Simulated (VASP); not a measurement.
# Al (I4/mmm) in VASP: electric field gradients with PBE

Aim: the electric field gradients of Al with PBE.

All numbers are computed with VASP 6.6.1; they aren't measurements. Logs are shortened: lines on timing, memory, paths and dates and some standing lists are left out, and cuts for length are marked.

## Step 1: The cell of the first run

The structure is tetragonal, space group I4/mmm (No. 139). Conventional cell: a = 2.915 Å, b = 2.915 Å, c = 3.878 Å, α = 90.00°, β = 90.00°, γ = 90.00°. Al (site symmetry 4/mmm) has 12 Al at 2.83 to 2.92 Å within 3.7 Å.

## Step 2: Electric field gradients, PBE (z stretched by -4 % at fixed volume)

File INCAR:

```
SYSTEM = Al
ALGO = Normal ; EDIFF = 1E-8
ENCUT = 400 ; GGA = PE
GGA_COMPAT = .FALSE. ; ISIF = 2
ISMEAR = -1 ; LASPH = .TRUE.
LCHARG = .FALSE. ; LEFG = .TRUE.
LREAL = .FALSE. ; LWAVE = .FALSE.
NBANDS = 8 ; NELM = 120
PREC = Accurate ; SIGMA = 0.05
```

File KPOINTS:

```
k-points
0
G
  17 17 17
  0 0 0
```

File POSCAR:

```
Al
1.0
    0.0000000000      2.0614428907      1.9390015549
    2.0614428907      0.0000000000      1.9390015549
    2.0614428907      2.0614428907      0.0000000000
Al
1
Direct
    0.0000000000      0.0000000000      0.0000000000
```

Potentials or basis: VASP PAW PBE potentials, release 64 (Al).

Started as:

```bash
cat potpaw_PBE.64/Al/POTCAR > POTCAR
mpirun -np 1 vasp_std > vasp.out
```

OUTCAR:

```text
SYSTEM = Al
   EDIFF = 1E-8
   ENCUT = 400
   GGA = PE
   ISIF = 2
   ISMEAR = -1
   LASPH = .TRUE.
   LREAL = .FALSE.
   NELM = 120
   PREC = Accurate

 ion  position               nearest neighbor table
   1  0.000  0.000  0.000-

  LATTYP: Found a body centered tetragonal cell.
 ALAT       =     2.9153204941
 C/A-ratio  =     1.3302150202

  Lattice vectors:

 A1 = (   0.0000000000,  -2.0614428907,  -1.9390015549)
 A2 = (   0.0000000000,   2.0614428907,  -1.9390015549)
 A3 = (   2.0614428907,   0.0000000000,   1.9390015549)

Analysis of symmetry for initial positions (statically):
=====================================================================
 Subroutine PRICEL returns:
 Original cell was already a primitive cell.

 Routine SETGRP: Setting up the symmetry group for a
 body centered tetragonal supercell.

 Subroutine GETGRP returns: Found 16 space group operations
 (whereof 16 operations were pure point group operations)
 out of a pool of 16 trial point group operations.

The static configuration has the point symmetry D_4h.

Analysis of symmetry for dynamics (positions and initial velocities):
=====================================================================
 Subroutine PRICEL returns:
 Original cell was already a primitive cell.

 Routine SETGRP: Setting up the symmetry group for a
 body centered tetragonal supercell.

 Subroutine GETGRP returns: Found 16 space group operations
 (whereof 16 operations were pure point group operations)
 out of a pool of 16 trial point group operations.

The dynamic configuration has the point symmetry D_4h.

 Subroutine INISYM returns: Found 16 space group operations
 (whereof 16 operations are pure point group operations),
 and found     1 'primitive' translations

----------------------------------------------------------------------------------------

                                     Primitive cell

  volume of cell :      16.4798

  direct lattice vectors                    reciprocal lattice vectors
     0.000000000  2.061442891  1.939001555    -0.242548558  0.242548558  0.257864672
     2.061442891  0.000000000  1.939001555     0.242548558 -0.242548558  0.257864672
     2.061442891  2.061442891  0.000000000     0.242548558  0.242548558 -0.257864672

  length of vectors
     2.830066045  2.830066045  2.915320494     0.429131442  0.429131442  0.429131442

  position of ions in fractional coordinates (direct lattice)
     0.000000000  0.000000000  0.000000000

  ion indices of the primitive-cell ions
   primitive index   ion index
                 1           1

----------------------------------------------------------------------------------------

 KPOINTS: k-points

Automatic generation of k-mesh.
 Grid dimensions read from file:
 generate k-points for:   17   17   17

 Generating k-lattice:

  Cartesian coordinates                     Fractional coordinates (reciprocal lattice)
    -0.014267562  0.014267562  0.015168510     0.058823529  0.000000000  0.000000000
     0.014267562 -0.014267562  0.015168510     0.000000000  0.058823529  0.000000000
     0.014267562  0.014267562 -0.015168510    -0.000000000 -0.000000000  0.058823529

  Length of vectors
     0.025243026  0.025243026  0.025243026

  Shift w.r.t. Gamma in fractional coordinates (k-lattice)
     0.000000000  0.000000000  0.000000000

 Subroutine IBZKPT returns following result:
 ===========================================

 Found    405 irreducible k-points:

 Following reciprocal coordinates:
            Coordinates               Weight
  0.000000  0.000000  0.000000      1.000000
  0.058824  0.000000  0.000000      8.000000
  0.117647  0.000000  0.000000      8.000000
  0.176471  0.000000  0.000000      8.000000
  0.235294  0.000000  0.000000      8.000000
  0.294118  0.000000  0.000000      8.000000
[... 16 lines left out ...]
 -0.176471  0.058824  0.000000      8.000000
 -0.117647  0.058824  0.000000      8.000000
 [... further k-points ...]
   k-points           NKPTS =    405   k-points in BZ     NKDIM =    405   number of bands    NBANDS=      8
   number of dos      NEDOS =    301   number of ions     NIONS =      1
   total plane-waves  NPLWV =   6480
   dimension x,y,z NGX =    18 NGY =   18 NGZ =   20
   dimension x,y,z NGXF=    36 NGYF=   36 NGZF=   40
   ions per type =               1
   NGX,Y,Z   is equivalent  to a cutoff of  10.57, 10.57, 11.40 a.u.
   NGXF,Y,Z  is equivalent  to a cutoff of  21.15, 21.15, 22.81 a.u.
 SYSTEM =  Al
   PREC   = accura    normal or accurate (medium, high low for compatibility)
   ISTART =      0    job   : 0-new  1-cont  2-samecut
   ICHARG =      2    charge: 1-file 2-atom 10-const
   ISPIN  =      1    spin polarized calculation?
   LNONCOLLINEAR =      F non collinear calculations
   LSORBIT =      F    spin-orbit coupling
   LASPH  =      T    aspherical Exc in radial PAW
   ENCUT  =  400.0 eV  29.40 Ry    5.42 a.u.   4.62  4.62  4.75*2*pi/ulx,y,z
   NELM   =    120;   NELMIN=  2; NELMDL= -5     # of ELM steps
   EDIFF  = 0.1E-07   stopping-criterion for ELM
   LREAL  =      F    real-space projection
   EDIFFG = 0.1E-06   stopping-criterion for IOM
   NSW    =      0    number of steps for IOM
   IBRION =     -1    ionic relax: 0-MD 1-quasi-New 2-CG
   NFREE  =      0    steps in history (QN), initial steepest desc. (CG)
   ISIF   =      2    stress and relaxation
   ISYM   =      2    0-nonsym 1-usesym 2-fastsym
   POTIM  = 0.5000    time-step for ionic-motion
   TEBEG  =    0.0;   TEEND  =   0.0 temperature during run
   PSTRESS=    0.0 pullay stress
   NELECT =       3.0000    total number of electrons
   NUPDOWN=      -1.0000    fix difference up-down
   EMIN   =  10.00;   EMAX   =-10.00  energy-range for DOS
   EFERMI =   0.00;   METHOD = LEGACY
   ISMEAR =    -1;   SIGMA  =   0.05  broadening in eV -4-tet -1-fermi 0-gaus
   EFERMI_NEDOS =   21; number of points for ismear=-14 and -15
   IALGO  =     38    algorithm
   IMIX   =      4    mixing-type and parameters
     AMIX     =   0.40;   BMIX     =  1.00
     AMIX_MAG =   1.60;   BMIX_MAG =  1.00
  volume/ion in A,a.u.               =      16.48       111.21
  Fermi-wavevector in a.u.,A,eV,Ry     =   0.927823  1.753331 11.712643  0.860855
  Thomas-Fermi vector in A             =   2.053934
   LORBIT       =      0    0 simple, 1 ext, 2 COOP (PROOUT), +10 PAW based schemes
   GGA     = PE    functional components
   LHFCALC =     F    Hartree Fock is set to
   AEXX    =    0.0000 exact exchange contribution
   IVDW    =     0    specifies the selected vdW correction
   LEPSILON=     F    determine dielectric tensor
   LRPA    =     F    only Hartree local field effects (RPA)
 non-spin polarized calculation
  energy-cutoff  :      400.00
  volume of cell :       16.48
 maximum number of plane-waves:       315
   NGX =  9   NGY =  9   NGZ =  9

 number of electron       3.0000000 magnetization

 Free energy of the ion-electron system (eV)
  ---------------------------------------------------
  ext. energy  EPLUGINS =         0.00000000
  ---------------------------------------------------
  free energy    TOTEN  =        -3.74027315 eV

  energy without entropy =       -3.73634112  energy(sigma->0) =       -3.73830713

 E-fermi :   8.0001     XC(G=0): -10.2008

 val. band max:        7.9758416893   @ k =  -0.4706   0.4706   0.0588
 cond. band min:       8.0246644327   @ k =   0.4706   0.0000   0.2353
 fundamental gap:      0.0488227434
 Fermi energy:         8.0001120126

 k-point     1 :       0.0000    0.0000    0.0000
  band No.  band energies     occupation
      1      -3.1291      2.00000
      2      20.4744      0.00000
      3      20.4744      0.00000
      4      21.1212      0.00000
      5      22.0334      0.00000
      6      22.2345      0.00000
      7      22.2345      0.00000
      8      24.5482      0.00000

 k-point     2 :       0.0588    0.0000    0.0000
  band No.  band energies     occupation
      1      -3.0348      2.00000
      2      19.0038      0.00000
      3      20.1217      0.00000
      4      20.5950      0.00000
      5      22.5332      0.00000
      6      22.7186      0.00000
      7      22.8175      0.00000
      8      25.5416      0.00000

 k-point     3 :       0.1176    0.0000    0.0000
  band No.  band energies     occupation
      1      -2.7523      2.00000
      2      16.6602      0.00000
      3      19.5318      0.00000
      4      20.0650      0.00000
      5      22.8011      0.00000
      6      23.5030      0.00000
      7      23.5302      0.00000
      8      24.9106      0.00000

 k-point     4 :       0.1765    0.0000    0.0000
  band No.  band energies     occupation
      1      -2.2826      2.00000
      2      14.2997      0.00000
      3      19.0110      0.00000
      4      19.6482      0.00000
      5      22.6436      0.00000
      6      23.1065      0.00000
      7      24.2409      0.00000
      8      25.4162      0.00000

 k-point     5 :       0.2353    0.0000    0.0000
  band No.  band energies     occupation
      1      -1.6277      2.00000
      2      12.0291      0.00000
      3      18.6211      0.00000
      4      19.3689      0.00000
      5      22.0637      0.00000
      6      22.4974      0.00000
      7      23.5254      0.00000
      8      26.2957      0.00000

 k-point     6 :       0.2941    0.0000    0.0000
  band No.  band energies     occupation
      1      -0.7900      2.00000
      2       9.8829      0.00000
      3      18.3792      0.00000
      4      19.2342      0.00000
      5      21.0796      0.00000
      6      22.3867      0.00000
      7      22.5874      0.00000
      8      26.5589      0.00000

 k-point     7 :       0.3529    0.0000    0.0000
  band No.  band energies     occupation
      1       0.2273      2.00000
      2       7.8777      1.84079
      3      18.2913      0.00000
      4      19.2472      0.00000
      5      20.2271      0.00000
      6      21.5874      0.00000
      7      22.5791      0.00000
      8      25.5317      0.00000
[... 133 lines left out ...]
 k-point    20 :      -0.3529    0.0588    0.0000
  band No.  band energies     occupation
      1       0.6263      2.00000
      2       7.4241      1.99998
      3      17.9166      0.00000
      4      18.7985      0.00000
      5      19.6680      0.00000
      6      20.7526      0.00000
      7      22.8640      0.00000
      8      27.2030      0.00000

 k-point    21 :      -0.2941    0.0588    0.0000
  band No.  band energies     occupation
      1      -0.4396      2.00000
      2       9.3832      0.00000
      3      17.7670      0.00000
      4      19.5178      0.00000
      5      19.8071      0.00000
      6      21.5947      0.00000
      7      22.8262      0.00000
      8      27.8356      0.00000

 k-point    22 :      -0.2353    0.0588    0.0000
  band No.  band energies     occupation
      1      -1.3270      2.00000
      2      11.4821      0.00000
      3      17.7799      0.00000
      4      19.8396      0.00000
      5      20.6370      0.00000
      6      22.5226      0.00000
      7      22.9751      0.00000
      8      26.1498      0.00000

 k-point    23 :      -0.1765    0.0588    0.0000
  band No.  band energies     occupation
      1      -2.0326      2.00000
      2      13.6993      0.00000
      3      17.9613      0.00000
      4      20.1715      0.00000
      5      21.6957      0.00000
      6      23.0027      0.00000
      7      23.7732      0.00000
      8      24.6739      0.00000

 k-point    24 :      -0.1176    0.0588    0.0000
  band No.  band energies     occupation
      1      -2.5537      2.00000
      2      15.9758      0.00000
      3      18.3364      0.00000
      4      20.5673      0.00000
      5      22.5351      0.00000
      6      23.1756      0.00000
      7      23.7946      0.00000
      8      24.6566      0.00000

 [... further k-points ...]
[... 5 lines left out ...]
  --------------------------------------------------------------------------------------
  -------------------------------------------------------------------------------------
  Total       -0.0832595     -0.0832595      0.2817391      0.0000000     -0.0000000     -0.0000000
  in kB       -8.0945660     -8.0945660     27.3909352      0.0000000     -0.0000000     -0.0000000
  external PRESSURE =       3.7339344 kB  Pullay stress =       0.0000000 kB

 VOLUME and BASIS-vectors are now :
 -----------------------------------------------------------------------------
  energy-cutoff  :      400.00
  volume of cell :       16.48
      direct lattice vectors                 reciprocal lattice vectors
     0.000000000  2.061442891  1.939001555    -0.242548558  0.242548558  0.257864672
     2.061442891  0.000000000  1.939001555     0.242548558 -0.242548558  0.257864672
     2.061442891  2.061442891  0.000000000     0.242548558  0.242548558 -0.257864672

 POSITION                                       TOTAL-FORCE (eV/Angst)
 -----------------------------------------------------------------------------------
      0.00000      0.00000      0.00000         0.000000      0.000000      0.000000
 -----------------------------------------------------------------------------------
    total drift:                                0.000000      0.000000     -0.000000

  FREE ENERGIE OF THE ION-ELECTRON SYSTEM (eV)
  ---------------------------------------------------
  free  energy   TOTEN  =        -3.7402731482 eV

  energy  without entropy=       -3.7363411213  energy(sigma->0) =       -3.73830713

 Electric field gradients (V/A^2)
---------------------------------------------------------------------
 ion       V_xx      V_yy      V_zz      V_xy      V_xz      V_yz
---------------------------------------------------------------------
   1       1.681     1.681    -3.362     0.000    -0.000    -0.000
---------------------------------------------------------------------

 Electric field gradients after diagonalization (V/A^2)
 (convention: |V_zz| > |V_xx| > |V_yy|)
----------------------------------------------------------------------
 ion       V_xx      V_yy      V_zz     asymmetry (V_yy - V_xx)/ V_zz
----------------------------------------------------------------------
   1       1.681     1.681    -3.362       0.000
----------------------------------------------------------------------

           NMR quadrupolar parameters

 Cq : quadrupolar parameter    Cq=e*Q*V_zz/h
 eta: asymmetry parameters     (V_yy - V_xx)/ V_zz
 Q  : nuclear electric quadrupole moment in mb (millibarn)
----------------------------------------------------------------------
 ion       Cq(MHz)       eta       Q (mb)
----------------------------------------------------------------------
   1      -0.008       0.000       1.000
----------------------------------------------------------------------
```

Wall time 40 s (1 thread of Intel Xeon Platinum 8375C at 2.90GHz (Ice Lake), shared host); peak memory 0.14 GiB.

Results:

```
Free energy                             : -3.7403 eV
Pressure                                : 0.4 GPa
Band gap on the k mesh                  : zero (an odd number of electrons rules out a gap without spin polarisation)
Largest electric field gradient by atom : Al -3.4 V/Å²
```

Levels at points of the mesh, in eV from the Fermi level:
```csv
k point,band 1,band 2,band 3,band 4,band 5,band 6
"(0.00, 0.00, 0.00)",-11.13,12.47,12.47,13.12,14.03,14.23
```

Electric field gradients, principal values (V/Å²):
```
atom  least  middle  greatest (by size)
1 Al  1.681   1.681              -3.362
```

Caveat: without QUAD_EFG the Cq values of the log hold for a quadrupole moment of 1 mb, not for the nuclei.
